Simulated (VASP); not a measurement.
Write the native input for VASP 6.6.1 that does the following.

```
Task                   : single point
Functional             : LDA
Potentials or basis    : VASP PAW LDA potentials, release 64 (Mg, O)
Cutoff                 : 600 eV
k mesh                 : 4 × 4 × 4
Occupations            : gaussian, width 0.01 eV
Spin                   : no spin polarisation
Dipole correction      : no
Further INCAR settings : ALGO = Normal; EDIFF = 1e-06; NBANDS = 11
```

The structure of MgO lies in POSCAR:

```
MgO
1.0
    0.0000000000      2.1021674168      2.1021674168
    2.1021674168      0.0000000000      2.1021674168
    2.1021674168      2.1021674168      0.0000000000
Mg O
1 1
Direct
    0.0000000000      0.0000000000      0.0000000000
    0.5000000000      0.5000000000      0.5000000000
```

The input as run:

INCAR

```
SYSTEM = MgO
PREC = Accurate
ENCUT = 600
EDIFF = 1E-6
ISMEAR = 0
SIGMA = 0.01
LREAL = .FALSE.
LASPH = .TRUE.
NELM = 120
ALGO = Normal
ISIF = 2
LWAVE = .FALSE.
LCHARG = .FALSE.
GGA = CA
NBANDS = 11
GGA_COMPAT = .FALSE.
```

KPOINTS

```
regular mesh
0
G
  4 4 4
  0 0 0
```

Potentials or basis: VASP PAW LDA potentials, release 64 (Mg, O).

Launch:

```bash
$ cat potpaw_LDA.64/Mg/POTCAR potpaw_LDA.64/O/POTCAR > POTCAR
$ mpirun -np 1 vasp_std > vasp.out
```

Results of the run:

```json
{
  "Pressure": "-7.1 GPa",
  "Band gap on the k mesh": "4.70 eV, direct"
}
```

Caveat: the k points lie up to 0.65 Å⁻¹ apart.

Wall time 2.6 s on 1 thread of AMD EPYC 7R13 Processor (Zen 3), with other jobs on the host, peak memory 0.09 GiB.
